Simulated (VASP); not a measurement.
# Al4CoNi3 (P4/mmm) in VASP: a series of runs

Al4CoNi3 is run at these levels: PBE; tasks: single point.

Everything below comes from runs of VASP 6.6.1. Logs are shortened: lines on timing, memory, paths and dates and some standing lists are left out, and cuts for length are marked.

### Step 1. The cell of the first run

The structure is tetragonal, space group P4/mmm (No. 123). The conventional cell has a = 5.806 Å, b = 5.806 Å, c = 2.850 Å, α = 90.00°, β = 90.00°, γ = 90.00°. Al (site symmetry m2m) has 2 Co at 2.49 Å and 6 Ni at 2.50 to 2.51 Å and 6 Al at 2.85 to 2.92 Å within 3.3 Å. Co (site symmetry 4/mmm) has 8 Al at 2.49 Å and 2 Co at 2.85 Å and 4 Ni at 2.90 Å within 3.3 Å. Within 3.3 Å of Ni (site symmetry mmm) lie 8 Al at 2.50 Å and 4 Ni at 2.85 to 2.90 Å and 2 Co at 2.90 Å. Within 3.3 Å of Ni (site symmetry 4/mmm) lie 8 Al at 2.51 Å and 6 Ni at 2.85 to 2.90 Å.

### Step 2. Single point, PBE, collinear spin, ferrimagnetic start

INCAR reads:

```
SYSTEM = Al4CoNi3
ALGO = Normal
EDIFF = 1E-6
ENCUT = 520
GGA = PE
ISIF = 2
ISMEAR = 0
ISPIN = 2
LASPH = .TRUE.
LCHARG = .FALSE.
LMAXMIX = 4
LORBIT = 11
LREAL = .FALSE.
LWAVE = .FALSE.
MAGMOM = 0 0 0 0 -3 2 2 2
NBANDS = 40
NELM = 150
PREC = Accurate
SIGMA = 0.1
```

KPOINTS reads:

```
k-points
0
G
  4 4 6
  0 0 0
```

POSCAR reads:

```
Al4CoNi3
1.0
    5.8059480724      0.0000000000      0.0000000000
    0.0000000000      5.8059480724      0.0000000000
    0.0000000000      0.0000000000      2.8501913956
Al Co Ni
4 1 3
Direct
    0.2482415057      0.2482415057      0.5000000000
    0.2482415057      0.7517584943      0.5000000000
    0.7517584943      0.2482415057      0.5000000000
    0.7517584943      0.7517584943      0.5000000000
    0.0000000000      0.0000000000      0.0000000000
    0.0000000000      0.5000000000      0.0000000000
    0.5000000000      0.0000000000      0.0000000000
    0.5000000000      0.5000000000      0.0000000000
```

Potentials or basis: VASP PAW PBE potentials, release 64 (Al, Co, Ni).

Launch:

```
> cat potpaw_PBE.64/Al/POTCAR potpaw_PBE.64/Co/POTCAR potpaw_PBE.64/Ni/POTCAR > POTCAR
> mpirun -np 1 vasp_std > vasp.out
```

OUTCAR:

```text
SYSTEM = Al4CoNi3
   EDIFF = 1E-6
   ENCUT = 520
   GGA = PE
   ISIF = 2
   ISMEAR = 0
   ISPIN = 2
   LASPH = .TRUE.
   LORBIT = 11
   LREAL = .FALSE.
   NELM = 150
   PREC = Accurate

 ion  position               nearest neighbor table
   1  0.248  0.248  0.500-   5 2.49   5 2.49   7 2.50   6 2.50   6 2.50   7 2.50   8 2.51   8 2.51
                             2 2.88   3 2.88   3 2.92   2 2.92
   2  0.248  0.752  0.500-   5 2.49   5 2.49   7 2.50   6 2.50   6 2.50   7 2.50   8 2.51   8 2.51
                             1 2.88   4 2.88   4 2.92   1 2.92
   3  0.752  0.248  0.500-   5 2.49   5 2.49   7 2.50   6 2.50   6 2.50   7 2.50   8 2.51   8 2.51
                             1 2.88   4 2.88   4 2.92   1 2.92
   4  0.752  0.752  0.500-   5 2.49   5 2.49   7 2.50   6 2.50   6 2.50   7 2.50   8 2.51   8 2.51
                             2 2.88   3 2.88   3 2.92   2 2.92
   5  0.000  0.000  0.000-   1 2.49   2 2.49   3 2.49   4 2.49   1 2.49   2 2.49   3 2.49   4 2.49
                             6 2.90   7 2.90   6 2.90   7 2.90
   6  0.000  0.500  0.000-   1 2.50   2 2.50   3 2.50   4 2.50   1 2.50   2 2.50   3 2.50   4 2.50
                             5 2.90   8 2.90   5 2.90   8 2.90
   7  0.500  0.000  0.000-   1 2.50   2 2.50   3 2.50   4 2.50   1 2.50   2 2.50   3 2.50   4 2.50
                             5 2.90   8 2.90   8 2.90   5 2.90
   8  0.500  0.500  0.000-   1 2.51   2 2.51   3 2.51   4 2.51   1 2.51   2 2.51   3 2.51   4 2.51
                             6 2.90   7 2.90   7 2.90   6 2.90

  LATTYP: Found a simple tetragonal cell.
 ALAT       =     5.8059480724
 C/A-ratio  =     0.4909088680

  Lattice vectors:

 A1 = (   5.8059480724,   0.0000000000,   0.0000000000)
 A2 = (   0.0000000000,   5.8059480724,   0.0000000000)
 A3 = (   0.0000000000,   0.0000000000,   2.8501913956)

Analysis of symmetry for initial positions (statically):
=====================================================================
 Subroutine PRICEL returns:
 Original cell was already a primitive cell.

 Routine SETGRP: Setting up the symmetry group for a
 simple tetragonal supercell.

 Subroutine GETGRP returns: Found 16 space group operations
 (whereof 16 operations were pure point group operations)
 out of a pool of 16 trial point group operations.

The static configuration has the point symmetry D_4h.

Analysis of symmetry for dynamics (positions and initial velocities):
=====================================================================
 Subroutine PRICEL returns:
 Original cell was already a primitive cell.

 Routine SETGRP: Setting up the symmetry group for a
 simple tetragonal supercell.

 Subroutine GETGRP returns: Found 16 space group operations
 (whereof 16 operations were pure point group operations)
 out of a pool of 16 trial point group operations.
[... 174 lines left out ...]

  energy without entropy =      -43.48633253  energy(sigma->0) =      -43.49708312

 E-fermi :  10.0292     XC(G=0): -12.0418

 val. band max:       10.0109107416   @ k =   0.5000   0.0000   0.1667
 cond. band min:      10.0347726511   @ k =   0.2500   0.2500   0.5000
 fundamental gap:      0.0238619096
 Fermi energy:        10.0291648608

 spin component 1

 k-point     1 :       0.0000    0.0000    0.0000
  band No.  band energies     occupation
      1      -1.0376      1.00000
      2       3.0813      1.00000
      3       3.0813      1.00000
      4       3.2464      1.00000
      5       3.3761      1.00000
      6       4.7039      1.00000
[... 949 lines left out ...]
     36      15.5887      0.00000
     37      16.0162      0.00000
 Fermi energy:        10.0291648608

 spin component 2

 k-point     1 :       0.0000    0.0000    0.0000
  band No.  band energies     occupation
      1      -1.0393      1.00000
      2       3.0851      1.00000
      3       3.0851      1.00000
      4       3.2134      1.00000
      5       3.3594      1.00000
      6       4.6715      1.00000
[... 949 lines left out ...]
     36      15.5010      0.00000
     37      16.0033      0.00000
 [bands above 37 left out]

------------------------ aborting loop because EDIFF is reached ----------------------------------------

  FORCE on cell =-STRESS in cart. coord.  units (eV):
  Direction    XX          YY          ZZ          XY          YZ          ZX
  --------------------------------------------------------------------------------------
  -------------------------------------------------------------------------------------
  Total        0.1294879      0.1294879     -0.0441070      0.0000000     -0.0000000      0.0000000
  in kB        2.1593322      2.1593322     -0.7355262      0.0000000     -0.0000000      0.0000000
  external PRESSURE =       1.1943794 kB  Pullay stress =       0.0000000 kB

 VOLUME and BASIS-vectors are now :
 -----------------------------------------------------------------------------
  energy-cutoff  :      520.00
  volume of cell :       96.08
      direct lattice vectors                 reciprocal lattice vectors
     5.805948072  0.000000000  0.000000000     0.172237159  0.000000000  0.000000000
     0.000000000  5.805948072  0.000000000     0.000000000  0.172237159  0.000000000
     0.000000000  0.000000000  2.850191396     0.000000000  0.000000000  0.350853631

 POSITION                                       TOTAL-FORCE (eV/Angst)
 -----------------------------------------------------------------------------------
      1.44128      1.44128      1.42510        -0.006417     -0.006417      0.000000
      1.44128      4.36467      1.42510        -0.006417      0.006417     -0.000000
      4.36467      1.44128      1.42510         0.006417     -0.006417      0.000000
      4.36467      4.36467      1.42510         0.006417      0.006417      0.000000
      0.00000      0.00000      0.00000         0.000000      0.000000      0.000000
      0.00000      2.90297      0.00000         0.000000      0.000000      0.000000
      2.90297      0.00000      0.00000         0.000000      0.000000      0.000000
      2.90297      2.90297      0.00000         0.000000      0.000000      0.000000
 -----------------------------------------------------------------------------------
    total drift:                                0.000000      0.000000      0.000000

  FREE ENERGIE OF THE ION-ELECTRON SYSTEM (eV)
  ---------------------------------------------------
  free  energy   TOTEN  =       -43.5078337060 eV

  energy  without entropy=      -43.4863325265  energy(sigma->0) =      -43.49708312

 total charge

# of ion       s       p       d       tot
------------------------------------------
    1        0.385   0.413   0.000   0.798
    2        0.385   0.413   0.000   0.798
    3        0.385   0.413   0.000   0.798
    4        0.385   0.413   0.000   0.798
    5        0.434   0.485   7.491   8.409
    6        0.473   0.514   8.465   9.452
    7        0.473   0.514   8.465   9.452
    8        0.469   0.501   8.464   9.435
--------------------------------------------------
tot          3.392   3.664  32.885  39.940

 magnetization (x)

# of ion       s       p       d       tot
------------------------------------------
    1        0.001  -0.000   0.000   0.000
    2        0.001  -0.000   0.000   0.000
    3        0.001  -0.000   0.000   0.000
    4        0.001  -0.000   0.000   0.000
    5       -0.006   0.001  -0.558  -0.563
    6       -0.004   0.000  -0.059  -0.062
    7       -0.004   0.000  -0.059  -0.062
    8       -0.002  -0.003  -0.025  -0.030
--------------------------------------------------
tot         -0.013  -0.003  -0.701  -0.717
```

stdout:

```text
POSCAR found type information on POSCAR AlCoNi
 POSCAR found :  3 types and       8 ions
 scaLAPACK will be used
 LDA part: xc-table for (Slater+PW92), standard interpolation
 POSCAR, INCAR and KPOINTS ok, starting setup
 FFT: planning ... GRIDC
 FFT: planning ... GRID_SOFT
 FFT: planning ... GRID
 WAVECAR not read
 entering main loop
```

It took 2.9 min on 1 thread of Intel Xeon 8481C, shared host; peak memory 0.35 GiB.

What came out:

* Free energy: -43.5078 eV
* Pressure: 0.1 GPa
* Largest force: 0.009 eV/Å
* Net moment: -0.69 μB per cell
* Site moments: Al +0.00; Co -0.56; Ni -0.06, -0.03 (each value once) μB
* Valence electrons inside the program's atomic spheres: Al 0.80; Co 8.41; Ni 9.45, 9.44 (each value once)

Forces on the atoms (eV/Å):
```
Al  -0.006 -0.006  0.000
Al  -0.006  0.006  0.000
Al   0.006 -0.006  0.000
Al   0.006  0.006  0.000
Co   0.000  0.000  0.000
Ni   0.000  0.000  0.000
Ni   0.000  0.000  0.000
Ni   0.000  0.000  0.000
```

Stress tensor (GPa, compression positive):
```
 0.22  0.00  0.00
 0.00  0.22  0.00
 0.00  0.00 -0.07
```

Caveat: the k points lie up to 0.37 Å⁻¹ apart.

### Step 3. Single point, PBE, collinear spin, ferrimagnetic start

This run uses another cell than the first one, of 12.89 Å³/atom.

INCAR reads:

```
SYSTEM = Al4CoNi3
ALGO     = Fast           ! electronic algorithm
EDIFF    = 1E-7           ! SCF threshold, eV
ENCUT    = 520            ! plane-wave cutoff, eV
GGA      = PE             ! functional
ISIF     = 2              ! what is computed and relaxed
ISMEAR   = 0              ! smearing method
ISPIN    = 2              ! spin polarisation
LASPH    = .True.         ! aspherical terms in the spheres
LCHARG   = .False.        ! write CHGCAR
LMAXMIX  = 4              ! l up to which the mixer works
LORBIT   = 11             ! projections on sites
LREAL    = .False.        ! projectors in reciprocal space
LWAVE    = .False.        ! write WAVECAR
MAGMOM   = 0 0 0 0 -3 2 2 2 ! initial moments
NBANDS   = 40             ! bands
NELM     = 150            ! most SCF steps
PREC     = Accurate       ! precision mode
SIGMA    = 0.1            ! smearing width, eV
```

KPOINTS reads:

```
k-points
0
Gamma
  4 4 6
  0 0 0
```

POSCAR reads:

```
Al4CoNi3
1.0
    5.9076202700      0.0000000000      0.0000000000
    0.0000000000      5.9076202700      0.0000000000
    0.0000000000      0.0000000000      2.9538101400
Al Co Ni
4 1 3
Direct
    0.2500000000      0.2500000000      0.5000000000
    0.2500000000      0.7500000000      0.5000000000
    0.7500000000      0.2500000000      0.5000000000
    0.7500000000      0.7500000000      0.5000000000
    0.0000000000      0.0000000000      0.0000000000
    0.0000000000      0.5000000000      0.0000000000
    0.5000000000      0.0000000000      0.0000000000
    0.5000000000      0.5000000000      0.0000000000
```

Potentials or basis: VASP PAW PBE potentials, release 64 (Al, Co, Ni).

Launch:

```
> cat potpaw_PBE.64/Al/POTCAR potpaw_PBE.64/Co/POTCAR potpaw_PBE.64/Ni/POTCAR > POTCAR
> mpirun -np 1 vasp_std > vasp.out
```

Run time: 4 min. Hardware: 1 thread of Intel Xeon 8481C, shared host; peak memory 0.36 GiB.

Results (log left out):

- Free energy: -43.2759 eV
- Pressure: -9.6 GPa
- Largest force: 0.172 eV/Å
- Net moment: -0.95 μB per cell
- Site moments: Al -0.00; Co -0.74; Ni -0.09, -0.06 (each value once) μB
- Valence electrons inside the program's atomic spheres: Al 0.76; Co 8.26; Ni 9.34

Forces in eV/Å, atoms in the order of the input:
```
Al  -0.121 -0.121  0.000
Al  -0.121  0.121  0.000
Al   0.121 -0.121  0.000
Al   0.121  0.121  0.000
Co   0.000  0.000  0.000
Ni   0.000  0.000  0.000
Ni   0.000  0.000  0.000
Ni   0.000  0.000  0.000
```

Stress tensor (GPa, compression positive):
```
-9.37  0.00  0.00
 0.00 -9.37  0.00
 0.00  0.00 -9.99
```

Levels at points of the mesh, in eV from the Fermi level:
Spin up:
```
           k point  band 21  band 22  band 23  band 24  band 25  band 26  band 27  band 28  band 29  band 30
(0.00, 0.00, 0.00)    -1.38    -1.09    -0.80    -0.71    -0.71    -0.39     0.18     1.65     2.35     5.23
(0.50, 0.00, 0.00)    -1.38    -1.24    -0.85    -0.71    -0.63     0.04     0.77     1.18     4.43     4.66
(0.50, 0.50, 0.00)    -1.63    -1.52    -0.85    -0.85     0.97     1.03     1.03     1.69     2.38     2.38
(0.00, 0.00, 0.50)    -0.95    -0.92    -0.91    -0.70    -0.37     0.27     1.67     1.70     2.12     2.12
(0.50, 0.00, 0.50)    -0.92    -0.64    -0.60    -0.21    -0.21    -0.06     0.00     0.40     1.56     2.01
(0.50, 0.50, 0.50)    -1.10    -1.02    -0.79    -0.79    -0.53    -0.53    -0.43     0.67     4.98     4.99
```
Spin down:
```csv
k point,band 22,band 23,band 24,band 25,band 26,band 27,band 28,band 29,band 30,band 31
"(0.00, 0.00, 0.00)",-1.33,-1.11,-1.11,-1.00,-0.68,-0.63,1.42,2.22,5.23,5.23
"(0.50, 0.00, 0.00)",-1.44,-1.29,-1.12,-0.73,-0.66,0.70,0.78,4.43,4.57,4.67
"(0.50, 0.50, 0.00)",-1.71,-1.30,-1.30,0.92,0.96,0.96,1.09,2.34,2.34,2.51
"(0.00, 0.00, 0.50)",-1.03,-1.01,-0.98,-0.94,-0.60,1.36,1.47,2.12,2.12,2.12
"(0.50, 0.00, 0.50)",-0.98,-0.75,-0.57,-0.22,-0.21,-0.20,-0.18,1.51,1.70,2.28
"(0.50, 0.50, 0.50)",-1.10,-1.00,-1.00,-0.65,-0.65,-0.56,-0.34,4.94,4.99,5.12
```

Caveat: the cell stands under tension.
